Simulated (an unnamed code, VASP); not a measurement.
# Two plane-wave programs on Ir3C

File INCAR:

```
SYSTEM = Ir3C
PREC = Accurate
ENCUT = 520
EDIFF = 1E-6
ISMEAR = 0
SIGMA = 0.1
LREAL = .FALSE.
LASPH = .TRUE.
NELM = 150
ALGO = Normal
ISIF = 2
LWAVE = .FALSE.
LCHARG = .FALSE.
ISPIN = 2
MAGMOM = 0 0 0 2
LORBIT = 11
LMAXMIX = 4
LDIPOL = .TRUE.
IDIPOL = 3
DIPOL = 0.5 0.5 0.360
NBANDS = 28
```

The input KPOINTS:

```
Automatic mesh
0
G
  12 12 1
  0 0 0
```

POSCAR

```
Ir3C
1.0
    2.6946510889      0.0000000000      0.0000000000
   -1.3473255444      2.3336362973      0.0000000000
    0.0000000000      0.0000000000     21.2769546740
Ir C
3 1
Direct
    0.6666666667      0.3333333333      0.1879968286
    0.3333333333      0.6666666667      0.2885049938
    0.0000000000      0.0000000000      0.3890103072
    0.1111111111     -0.1111111111      0.5737171913
```

Input for the unnamed code:

```yaml
crystal:
  lattice:
    - [2.6946510889, 0.0, 0.0]
    - [-1.3473255444, 2.3336362973, 0.0]
    - [0.0, 0.0, 21.276954674]
  atoms:
    - { symbol: Ir, position: [0.6666666667, 0.3333333333, 0.1879968286] }
    - { symbol: Ir, position: [0.3333333333, 0.6666666667, 0.2885049938] }
    - { symbol: Ir, position: [0.0, 0.0, 0.3890103072] }
    - { symbol: C, position: [0.1111111111, -0.1111111111, 0.5737171913], spin: 2.0 }
basis:
  ecutwfc: 420
kpoints:
  mp_grid: { grid: [12, 12, 1] }
hamiltonian:
  xc: lda
  pseudopotentials: { kind: paw, paw: { folder: soft_1 } }
scf:
  occupations: { method: gaussian, width: 0.1 }
output:
  forces: true
  eigenvalues: true
  populations: true
  write_density: true
  write_potential: true
  elf: true
  volumetric_format: npy
magnetization:
  spin_polarized: true
efield:
  axis: 3
  dipole_correction: true
  ramp_width: 0.04
```

Alike in both runs: task single point; functional LDA; k mesh 12 × 12 × 1; occupations gaussian, width 0.1 eV; collinear spin.

```csv
,VASP,unnamed code
version,VASP 6.6.1,unnamed code
potentials or method,"VASP PAW LDA potentials, release 64 (Ir, C)","scalar-relativistic, plane waves, PAW"
plane-wave cutoff (eV),520,420
valence electrons in the cell,31,55
```

```tsv
	VASP	unnamed code	unnamed code less VASP
gap on the k mesh at the Fermi level (eV)	none	none	-
rms of the force components (eV/Å)	0.121	0.086	-0.0350
net moment per atom (μB)	0.02	0.02	+0.004
size of the moment on the site where the two differ most (μB)	0.04	0.08	+0.040
```

The unnamed code warns that its potentials were made for another functional, while VASP's fit it. LDA's correlation is that of Perdew and Zunger in VASP and of Perdew and Wang (1992) in the unnamed code. Site moments also hang on the region over which each program counts them. Atom by atom the forces differ by 0.052 eV/Å (rms over components). A gap of «none» marks a metal or a gap that the smearing closes. VASP's potentials hold 31 valence electrons a cell and the unnamed code's 55, so a difference there can come from the potentials and not from the codes. The unnamed code's warnings: seeded moment not kept, xc potential rough in thin density.

Spin-orbit coupling is off throughout.

How long it took:

- unnamed code: 122 s of wall time on 1 thread of an Arm Neoverse V1, started by `dft run input.yaml --threads 1 --pin off --max-ram 3072MiB --backend cpu --events-out ev --progress --plain --runs-dir out`.

Each time is that of a single run on a shared host, so it is rough. A run may also have computed things that aren't shown. The unnamed code was a development build. These times show the scale of the cost.
